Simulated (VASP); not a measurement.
Write the native input for VASP 6.6.1 that does the following.

```yaml
Task: single point
Functional: PBE
Potentials_or_basis: VASP PAW PBE potentials, release 64 (Co, Si)
Cutoff: 520 eV
k_mesh: 8 × 8 × 8
Occupations: gaussian, width 0.1 eV
Spin: no spin polarisation
Dipole_correction: no
Further_INCAR_settings: ALGO = Normal; EDIFF = 1e-06; NBANDS = 36
```

The structure of CoSi lies in POSCAR:

```
CoSi
1.0
    4.5177505161      0.0000000000      0.0000000000
    0.0000000000      4.5177505161      0.0000000000
    0.0000000000      0.0000000000      4.5177505161
Co Si
4 4
Direct
    0.1416904366      0.1416904366      0.1416904366
    0.3583095634      0.8583095634      0.6416904366
    0.6416904366      0.3583095634      0.8583095634
    0.8583095634      0.6416904366      0.3583095634
    0.8422442631      0.8422442631      0.8422442631
    0.6577557369      0.1577557369      0.3422442631
    0.3422442631      0.6577557369      0.1577557369
    0.1577557369      0.3422442631      0.6577557369
```

These files were run (other wordings do the same):

INCAR

```
PREC = Accurate
ENCUT = 520
EDIFF = 1E-6
ISMEAR = 0
SIGMA = 0.1
LREAL = False
LASPH = True
NELM = 100
ALGO = Normal
ISIF = 2
LWAVE = False
LCHARG = True
GGA = PE
LELF = True
LVHAR = True
NBANDS = 36
```

KPOINTS

```
Automatic mesh
0
Gamma
  8 8 8
```

Potentials or basis: VASP PAW PBE potentials, release 64 (Co, Si).

Command:

```sh
$ cat potpaw_PBE.64/Co/POTCAR potpaw_PBE.64/Si/POTCAR > POTCAR
$ mpirun -np 1 vasp_std > vasp.out
```

It gave:

```json
{"Pressure": "-11.1 GPa", "Largest force": "0.011 eV/Å", "Band gap on the k mesh": "zero (bands 26 and 27 overlap by 0.19 eV)"}
```

Caveat: the cell stands under tension.

Run time: 86 s on 1 thread of AMD EPYC 9R45 96-Core Processor (Zen 5), on a shared host, peak memory 0.23 GiB.
